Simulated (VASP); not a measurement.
Tb4WO: single point with PBE

The system is Tb4WO.

```
Tb W O
1.0
     4.96747    0.00000    0.00000
    -2.48374    4.30196    0.00000
     0.00000    0.00000    6.27989
Tb W O
4 1 1
Direct
  0.33333 0.66667 0.25854
  0.66667 0.33333 0.25854
  0.66667 0.33333 0.74146
  0.33333 0.66667 0.74146
  0.00000 0.00000 0.50000
  0.00000 0.00000 0.00000
```

The cell was built from a structure type or drawn by symmetry, and may not be a known phase.

```
Program                : VASP 6.6.1
Task                   : single point
Functional             : PBE
Potentials or basis    : VASP PAW PBE potentials, release 64 (Tb_3, W_sv, O), 4f in core
Cutoff                 : 600 eV
k mesh                 : 4 × 4 × 3
Occupations            : gaussian, width 0.2 eV
Spin                   : no spin polarisation
Dipole correction      : no
Mended                 : yes
Further INCAR settings : ALGO = Normal; EDIFF = 1e-06; NBANDS = 37
```

| Property | Result |
| --- | --- |
| Pressure | 0.4 GPa |
| Largest force | 0.029 eV/Å |
| Band gap on the k mesh | zero (bands 28 and 29 overlap by 0.74 eV) |

Forces on the atoms (eV/Å):
```
Tb   0.000  0.000  0.029
Tb   0.000  0.000  0.029
Tb   0.000  0.000 -0.029
Tb   0.000  0.000 -0.029
W    0.000  0.000  0.000
O    0.000  0.000  0.000
```

Stress tensor (GPa, compression positive):
```
0.10 0.00 0.00
0.00 0.10 0.00
0.00 0.00 0.95
```

Levels at points of the mesh, in eV from the Fermi level:
| k point | band 24 | band 25 | band 26 | band 27 | band 28 | band 29 | band 30 | band 31 | band 32 | band 33 |
| --- | --- | --- | --- | --- | --- | --- | --- | --- | --- | --- |
| (0.00, 0.00, 0.00) | -1.47 | -0.81 | -0.81 | 0.21 | 0.35 | 0.66 | 0.72 | 0.72 | 1.52 | 1.52 |
| (0.50, 0.00, 0.00) | -1.25 | -1.08 | -0.83 | -0.74 | -0.21 | 0.24 | 0.40 | 0.44 | 0.52 | 1.59 |

Run time: 63 s on 1 thread of Intel(R) Xeon(R) Platinum 8488C (Sapphire Rapids), on a shared host, peak memory 0.28 GiB.

Caveat: the k points lie up to 0.37 Å⁻¹ apart, too coarse for converged energies and pressures of a metal; spin-orbit coupling is left out, which moves the levels of the heavy elements; the 4f electrons are frozen in the core, so they carry no moment and show no levels; the run has no spin polarisation. Spin polarisation is off, so any magnetic state and its effect on volume and gap are missing.
